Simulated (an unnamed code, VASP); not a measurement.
**B2Pb2O: VASP beside the unnamed code**

```
B Pb O
1.0
     3.98570    0.00000    0.00000
     0.00000    3.98570    0.00000
     0.00000    0.00000    5.26929
B Pb O
2 2 1
Direct
  0.50000 0.00000 0.50000
  0.00000 0.50000 0.50000
  0.50000 0.50000 0.72471
  0.50000 0.50000 0.27529
  0.00000 0.00000 0.00000
```

Change from the starting cell: species swapped into the BaAs2Pd2 type (P4/mmm, No. 123).

Alike in both runs: task relaxation of cell and atoms; functional PBE; k mesh 4 × 4 × 4; occupations gaussian, width 0.1 eV; no spin polarisation.

|  | VASP | unnamed code |
| --- | --- | --- |
| version | VASP 6.6.1 | unnamed code |
| potentials or method | VASP PAW PBE potentials, release 64 (B, Pb_d, O) | scalar-relativistic, plane waves, PAW |
| plane-wave cutoff (eV) | 600 | 420 |
| valence electrons in the cell | 40 | 40 |

The unnamed code gave:

```
gap on the k mesh at the Fermi level, each at its own relaxed structure (eV)  : none
relaxed volume (Å³/atom)                                                      : 15.43
relaxed length of the cell vector where the two differ most in proportion (Å) : 8.525
```

What did VASP give for the same quantities?

gap on the k mesh at the Fermi level, each at its own relaxed structure (eV): none; relaxed volume (Å³/atom): 15.00; relaxed length of the cell vector where the two differ most in proportion (Å): 7.890.

A gap of «none» marks a metal or a gap that the smearing closes. One of these differences is far larger than is usual between the two programs; its cause wasn't traced.

The k mesh is coarse, so the values compare programs but aren't converged. Spin-orbit coupling is off throughout.

How long it took:

- unnamed code: 60 s of wall time on 1 thread of an Arm Neoverse V1, started by `dft run input.yaml --threads 1 --pin off --max-ram 2048MiB --backend cpu --events-out ev --progress --plain --runs-dir out`.

Each time is that of a single run on a shared host, so it is rough. The unnamed code's time covers its whole relaxation, of 22 steps. The unnamed code was a development build. These times show the scale of the cost.
